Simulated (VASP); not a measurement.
# Zr2B3 (P-3m1) in VASP: relaxation of cell and atoms with PBE

Aim: the relaxation of cell and atoms of Zr2B3 with PBE.

Program: VASP 6.6.1. These are calculated values, not measurements. Logs are shortened: lines on timing, memory, paths and dates and some standing lists are left out, and cuts for length are marked.

## (1) The cell of the first run

The structure is trigonal, space group P-3m1 (No. 164). Conventional cell: a = 3.352 Å, b = 3.352 Å, c = 5.216 Å, α = 90.00°, β = 90.00°, γ = 120.00°. Within 2.7 Å of Zr (site symmetry 3m) lie 7 B at 2.02 to 2.32 Å. B (site symmetry -3m) has 6 Zr at 2.32 Å and 6 B at 2.68 Å within 3.1 Å. B (site symmetry 3m) has 4 Zr at 2.02 to 2.09 Å and 6 B at 2.46 to 2.68 Å within 2.7 Å.

## (2) Relaxation of cell and atoms, PBE

The input, INCAR:

```
SYSTEM = Zr2B3
PREC     = Accurate       ! precision mode
ENCUT    = 1230           ! plane-wave cutoff, eV
EDIFF    = 1E-7           ! SCF threshold, eV
ISMEAR   = 0              ! smearing method
SIGMA    = 0.1            ! smearing width, eV
LREAL    = .False.        ! projectors in reciprocal space
LASPH    = .True.         ! aspherical terms in the spheres
NELM     = 120            ! most SCF steps
ALGO     = Normal         ! electronic algorithm
ISIF     = 3              ! what is computed and relaxed
LWAVE    = .False.        ! write WAVECAR
LCHARG   = .False.        ! write CHGCAR
GGA      = PE             ! functional
IBRION   = 2              ! ionic algorithm
NSW      = 90             ! ionic steps
EDIFFG   = -0.04          ! ionic threshold
GGA_COMPAT= .False.      
NELMIN   = 4
```

The input, KPOINTS:

```
Automatic mesh
0
Gamma
  6 6 4
  0 0 0
```

The input, POSCAR:

```
Zr2B3
1.0
    3.3523267473      0.0000000000      0.0000000000
   -1.6761633736      2.9032001249      0.0000000000
    0.0000000000      0.0000000000      5.2156758784
Zr B
2 3
Direct
    0.3333333333      0.6666666667      0.2450000000
    0.6666666667      0.3333333333      0.7550000000
    0.0000000000      0.0000000000      0.0000000000
    0.3333333333      0.6666666667      0.6450000000
    0.6666666667      0.3333333333      0.3550000000
```

Potentials or basis: VASP PAW PBE potentials, release 64 (Zr_sv, B_h).

Run with:

```console
$ cat potpaw_PBE.64/Zr_sv/POTCAR potpaw_PBE.64/B_h/POTCAR > POTCAR
$ mpirun -np 1 vasp_std > vasp.out
```

OUTCAR:

```text
SYSTEM = Zr2B3
   PREC = Accurate
   ENCUT = 1230
   EDIFF = 1E-7
   ISMEAR = 0
   LREAL = .False.
   LASPH = .True.
   NELM = 120
   ISIF = 3
   GGA = PE
   IBRION = 2
   NSW = 90
   EDIFFG = -0.04
   NELMIN = 4

 ion  position               nearest neighbor table
   1  0.333  0.667  0.245-   5 2.02   5 2.02   5 2.02   4 2.09   3 2.32   3 2.32   3 2.32   2 3.21
                             2 3.21   2 3.21   2 3.29   2 3.29   2 3.29
   2  0.667  0.333  0.755-   4 2.02   4 2.02   4 2.02   5 2.09   3 2.32   3 2.32   3 2.32   1 3.21
                             1 3.21   1 3.21   1 3.29   1 3.29   1 3.29
   3  0.000  0.000  0.000-   1 2.32   2 2.32   1 2.32   2 2.32   2 2.32   1 2.32
   4  0.333  0.667  0.645-   2 2.02   2 2.02   2 2.02   1 2.09
   5  0.667  0.333  0.355-   1 2.02   1 2.02   1 2.02   2 2.09

  LATTYP: Found a hexagonal cell.
 ALAT       =     3.3523267473
 C/A-ratio  =     1.5558375634

  Lattice vectors:

 A1 = (   3.3523267473,   0.0000000000,   0.0000000000)
 A2 = (  -1.6761633736,   2.9032001249,   0.0000000000)
 A3 = (   0.0000000000,   0.0000000000,   5.2156758784)

Analysis of symmetry for initial positions (statically):
=====================================================================
 Subroutine PRICEL returns:
 Original cell was already a primitive cell.

 Routine SETGRP: Setting up the symmetry group for a
 hexagonal supercell.

 Subroutine GETGRP returns: Found 12 space group operations
 (whereof 12 operations were pure point group operations)
 out of a pool of 24 trial point group operations.

The static configuration has the point symmetry D_3d.

Analysis of symmetry for dynamics (positions and initial velocities):
=====================================================================
 Subroutine PRICEL returns:
 Original cell was already a primitive cell.

 Routine SETGRP: Setting up the symmetry group for a
 hexagonal supercell.

 Subroutine GETGRP returns: Found 12 space group operations
 (whereof 12 operations were pure point group operations)
 out of a pool of 24 trial point group operations.

The dynamic configuration has the point symmetry D_3d.

 Subroutine INISYM returns: Found 12 space group operations
 (whereof 12 operations are pure point group operations),
 and found     1 'primitive' translations

----------------------------------------------------------------------------------------

                                     Primitive cell

  volume of cell :      50.7614

  direct lattice vectors                    reciprocal lattice vectors
     3.352326747  0.000000000  0.000000000     0.298300278  0.172223746  0.000000000
    -1.676163374  2.903200125  0.000000000     0.000000000  0.344447491  0.000000000
     0.000000000  0.000000000  5.215675878     0.000000000  0.000000000  0.191729705

  length of vectors
     3.352326747  3.352326747  5.215675878     0.344447491  0.344447491  0.191729705

  position of ions in fractional coordinates (direct lattice)
     0.333333333  0.666666667  0.245000000
     0.666666667  0.333333333  0.755000000
     0.000000000  0.000000000  0.000000000
     0.333333333  0.666666667  0.645000000
     0.666666667  0.333333333  0.355000000

  ion indices of the primitive-cell ions
   primitive index   ion index
                 1           1
                 2           2
                 3           3
                 4           4
                 5           5

----------------------------------------------------------------------------------------

 KPOINTS: Automatic mesh

Automatic generation of k-mesh.
 Grid dimensions read from file:
 generate k-points for:    6    6    4

 Generating k-lattice:

  Cartesian coordinates                     Fractional coordinates (reciprocal lattice)
     0.049716713  0.028703958  0.000000000     0.166666667  0.000000000  0.000000000
     0.000000000  0.057407915  0.000000000     0.000000000  0.166666667  0.000000000
     0.000000000  0.000000000  0.047932426     0.000000000  0.000000000  0.250000000

  Length of vectors
     0.057407915  0.057407915  0.047932426

  Shift w.r.t. Gamma in fractional coordinates (k-lattice)
     0.000000000  0.000000000  0.000000000

 Subroutine IBZKPT returns following result:
 ===========================================

 Found     24 irreducible k-points:

 Following reciprocal coordinates:
            Coordinates               Weight
  0.000000  0.000000  0.000000      1.000000
  0.166667 -0.000000  0.000000      6.000000
  0.333333 -0.000000  0.000000      6.000000
  0.500000 -0.000000  0.000000      3.000000
  0.166667  0.166667  0.000000      6.000000
  0.333333  0.166667  0.000000     12.000000
[... 16 lines left out ...]
  0.333333  0.166667  0.500000     12.000000
  0.333333  0.333333  0.500000      2.000000
   k-points           NKPTS =     24   k-points in BZ     NKDIM =     24   number of bands    NBANDS=     20
   number of dos      NEDOS =    301   number of ions     NIONS =      5
   total plane-waves  NPLWV =  96000
   dimension x,y,z NGX =    40 NGY =   40 NGZ =   60
   dimension x,y,z NGXF=    80 NGYF=   80 NGZF=  120
   ions per type =               2   3
   NGX,Y,Z   is equivalent  to a cutoff of  19.84, 19.84, 19.12 a.u.
   NGXF,Y,Z  is equivalent  to a cutoff of  39.67, 39.67, 38.25 a.u.
 SYSTEM =  Zr2B3
   PREC   = accura    normal or accurate (medium, high low for compatibility)
   ISTART =      0    job   : 0-new  1-cont  2-samecut
   ICHARG =      2    charge: 1-file 2-atom 10-const
   ISPIN  =      1    spin polarized calculation?
   LNONCOLLINEAR =      F non collinear calculations
   LSORBIT =      F    spin-orbit coupling
   LASPH  =      T    aspherical Exc in radial PAW
   ENCUT  = 1230.0 eV  90.40 Ry    9.51 a.u.   9.59  9.59 14.91*2*pi/ulx,y,z
   NELM   =    120;   NELMIN=  4; NELMDL= -5     # of ELM steps
   EDIFF  = 0.1E-06   stopping-criterion for ELM
   LREAL  =      F    real-space projection
   EDIFFG = -.4E-01   stopping-criterion for IOM
   NSW    =     90    number of steps for IOM
   IBRION =      2    ionic relax: 0-MD 1-quasi-New 2-CG
   NFREE  =      1    steps in history (QN), initial steepest desc. (CG)
   ISIF   =      3    stress and relaxation
   ISYM   =      2    0-nonsym 1-usesym 2-fastsym
   POTIM  = 0.5000    time-step for ionic-motion
   TEBEG  =    0.0;   TEEND  =   0.0 temperature during run
   PSTRESS=    0.0 pullay stress
   NELECT =      33.0000    total number of electrons
   NUPDOWN=      -1.0000    fix difference up-down
   EMIN   =  10.00;   EMAX   =-10.00  energy-range for DOS
   EFERMI =   0.00;   METHOD = LEGACY
   ISMEAR =     0;   SIGMA  =   0.10  broadening in eV -4-tet -1-fermi 0-gaus
   EFERMI_NEDOS =   21; number of points for ismear=-14 and -15
   IALGO  =     38    algorithm
   IMIX   =      4    mixing-type and parameters
     AMIX     =   0.40;   BMIX     =  1.00
     AMIX_MAG =   1.60;   BMIX_MAG =  1.00
  volume/ion in A,a.u.               =      10.15        68.51
  Fermi-wavevector in a.u.,A,eV,Ry     =   1.418191  2.679993 27.364946  2.011267
  Thomas-Fermi vector in A             =   2.539343
   LORBIT       =      0    0 simple, 1 ext, 2 COOP (PROOUT), +10 PAW based schemes
   GGA     = PE    functional components
   LHFCALC =     F    Hartree Fock is set to
   AEXX    =    0.0000 exact exchange contribution
   IVDW    =     0    specifies the selected vdW correction
   LEPSILON=     F    determine dielectric tensor
   LRPA    =     F    only Hartree local field effects (RPA)
 conjugate gradient relaxation of ions
 non-spin polarized calculation
 Gauss-broadening in eV      SIGMA  =   0.10
  energy-cutoff  :     1230.00
  volume of cell :       50.76
 maximum number of plane-waves:      5057
 NGX is ok and might be reduce to    40

--------------------------------------- Ionic step        1  -------------------------------------------

 number of electron      33.0000000 magnetization

 Free energy of the ion-electron system (eV)
  ---------------------------------------------------
  ext. energy  EPLUGINS =         0.00000000
  ---------------------------------------------------
  free energy    TOTEN  =       -30.19625450 eV

  energy without entropy =      -30.18796503  energy(sigma->0) =      -30.19210977

 E-fermi :  11.8017     XC(G=0): -12.7671

 val. band max:       11.7694346509   @ k =   0.3333   0.1667   0.2500
 cond. band min:      11.8985883596   @ k =   0.1667   0.1667   0.5000
 fundamental gap:      0.1291537087
 Fermi energy:        11.8016695369

 k-point     1 :       0.0000    0.0000    0.0000
  band No.  band energies     occupation
      1     -35.5942      2.00000
      2     -35.4334      2.00000
      3     -14.6129      2.00000
      4     -13.7855      2.00000
      5     -13.7855      2.00000
      6     -13.5988      2.00000
[... 12 lines left out ...]
     19      13.3881      0.00000
[... 564 lines left out ...]
  energy  without entropy=      -30.1879650310  energy(sigma->0) =      -30.19210977

--------------------------------------- Ionic step        2  -------------------------------------------

 number of electron      33.0000000 magnetization

 E-fermi :   4.4267     XC(G=0):  -9.6181

 val. band max:        4.4183452534   @ k =   0.1667   0.1667   0.2500
 cond. band min:       4.4549210301   @ k =   0.1667   0.1667   0.0000
 fundamental gap:      0.0365757767
 Fermi energy:         4.4266840803

 k-point     1 :       0.0000    0.0000    0.0000
  band No.  band energies     occupation
      1     -45.1265      2.00000
      2     -45.1110      2.00000
      3     -23.1489      2.00000
      4     -23.0403      2.00000
      5     -23.0403      2.00000
      6     -23.0265      2.00000
[... 12 lines left out ...]
     19       4.9542      0.00000
[... 599 lines left out ...]
  FREE ENERGIE OF THE ION-ELECTRON SYSTEM (eV)
  ---------------------------------------------------
  free  energy   TOTEN  =       -35.0129298458 eV

  energy  without entropy=      -34.9941049229  energy(sigma->0) =      -35.00351738

[... ionic steps 4 to 26 ...]

--------------------------------------- Ionic step       27  -------------------------------------------

 number of electron      33.0000000 magnetization

------------------------ aborting loop because EDIFF is reached ----------------------------------------

  FORCE on cell =-STRESS in cart. coord.  units (eV):
  Direction    XX          YY          ZZ          XY          YZ          ZX
  --------------------------------------------------------------------------------------
  -------------------------------------------------------------------------------------
  Total        0.0805625      0.0805625     -0.3609736      0.0000000     -0.0000000      0.0000000
  in kB        1.8948251      1.8948251     -8.4900817      0.0000000     -0.0000000      0.0000000
  external PRESSURE =      -1.5668105 kB  Pullay stress =       0.0000000 kB
[... 63 lines left out ...]
  energy  without entropy=      -36.1674176955  energy(sigma->0) =      -36.17136677

--------------------------------------- Ionic step       29  -------------------------------------------

 number of electron      33.0000000 magnetization

 Free energy of the ion-electron system (eV)
  ---------------------------------------------------
  ext. energy  EPLUGINS =         0.00000000
  ---------------------------------------------------
  free energy    TOTEN  =       -36.17560537 eV

  energy without entropy =      -36.16771036  energy(sigma->0) =      -36.17165786

 E-fermi :   8.5930     XC(G=0): -11.3803

 val. band max:        8.5872313169   @ k =   0.0000   0.0000   0.2500
 cond. band min:       8.6404341940   @ k =   0.0000   0.1667   0.2500
 fundamental gap:      0.0532028771
 Fermi energy:         8.5930061968

 k-point     1 :       0.0000    0.0000    0.0000
  band No.  band energies     occupation
      1     -39.8161      2.00000
      2     -39.7337      2.00000
      3     -18.1280      2.00000
      4     -17.9997      2.00000
      5     -17.9997      2.00000
      6     -17.8398      2.00000
[... 12 lines left out ...]
     19       9.6820      0.00000
[... 560 lines left out ...]
  FREE ENERGIE OF THE ION-ELECTRON SYSTEM (eV)
  ---------------------------------------------------
  free  energy   TOTEN  =       -36.1756053673 eV

  energy  without entropy=      -36.1677103593  energy(sigma->0) =      -36.17165786

 reached required accuracy - stopping structural energy minimisation
```

Wall time 35 min (1 thread of Intel Xeon Platinum 8375C at 2.90GHz (Ice Lake), shared host); peak memory 0.37 GiB.

Results:

* Free energy: -36.1756 eV
* Relaxed volume: 13.62 Å³/atom
* Relaxed cell: a = 3.974 Å, b = 3.974 Å, c = 4.979 Å, α = 90.00°, β = 90.00°, γ = 120.00°
* Space group after relaxing (to 0.1 Å): P-3m1 (No. 164)
* Energy gained by relaxing: 1195.9 meV/atom
* Ionic steps: 29
* Pressure after relaxing: -0.1 GPa
* Largest force after relaxing: 0.035 eV/Å
* Band gap on the k mesh: zero (an odd number of electrons rules out a gap without spin polarisation)

Forces on the atoms (eV/Å):
```
Zr   0.000  0.000  0.035
Zr   0.000  0.000 -0.035
B    0.000  0.000  0.000
B    0.000  0.000  0.025
B    0.000  0.000 -0.025
```

The path:
```csv
step,energy change (eV),largest force (eV/Å),pressure (GPa),volume (Å³)
1,0.0000,4.2945,87.77,50.76
2,-1.2861,0.6991,-25.09,103.35
3,-4.8167,0.4045,-3.45,72.73
4,-4.8283,0.4244,-1.71,71.76
5,-4.8298,0.4344,-0.82,71.29
6,-4.8911,0.1682,-0.26,70.80
7,-4.8967,0.3718,-0.02,70.63
8,-4.9196,0.5250,0.03,70.52
9,-4.9950,0.8895,0.13,70.15
10,-5.0428,1.6909,2.01,69.21
11,-5.0609,1.1095,0.78,69.69
12,-5.0660,1.3059,1.12,69.54
13,-5.0698,1.3404,1.14,69.53
14,-5.0792,1.4390,1.19,69.51
15,-5.0905,1.6035,1.31,69.47
16,-5.0757,2.0024,1.89,69.37
17,-5.0917,1.6650,1.41,69.45
18,-5.1096,1.6555,1.23,69.50
19,-5.1624,1.6231,0.78,69.66
20,-5.2628,1.5448,-0.16,69.96
21,-5.4354,1.3629,-1.89,70.57
22,-5.6323,0.8924,-4.65,71.76
23,-5.7955,0.6387,-3.23,70.50
24,-5.9712,0.2257,1.00,67.67
25,-5.9717,0.2130,1.35,67.49
26,-5.9774,0.1222,0.28,67.92
27,-5.9780,0.0843,-0.16,68.12
28,-5.9791,0.0518,-0.11,68.10
29,-5.9794,0.0351,-0.08,68.08
```

Final structure:
```
Zr B
1.0
     3.97371    0.00000    0.00000
    -1.98685    3.44133    0.00000
     0.00000    0.00000    4.97860
Zr B
2 3
Direct
  0.33333 0.66667 0.24735
  0.66667 0.33333 0.75265
  0.00000 0.00000 0.00000
  0.33333 0.66667 0.73671
  0.66667 0.33333 0.26329
```

Levels at points of the mesh, in eV from the Fermi level:
```tsv
k point	band 13	band 14	band 15	band 16	band 17	band 18	band 19	band 20
(0.00, 0.00, 0.00)	-3.73	-2.33	-2.33	0.21	0.38	0.38	1.09	1.49
(0.50, 0.00, 0.00)	-2.57	-2.44	-2.34	-0.71	0.19	0.62	0.95	1.47
(0.00, 0.00, 0.50)	-3.10	-2.75	-2.75	-2.70	-0.15	1.55	2.47	2.65
(0.50, 0.00, 0.50)	-2.93	-2.75	-2.73	-1.24	0.38	0.53	0.64	2.57
```

Caveat: the k points lie up to 0.32 Å⁻¹ apart in the final cell, too coarse for converged energies and pressures of a metal; the volume moved by over 15 % at a fixed basis, so the end points are rough; an odd number of electrons without spin polarisation forces a metal; a magnetic or distorted state may lie lower.

The gap in the log of VASP goes by the Fermi energy; the results here count the filled bands.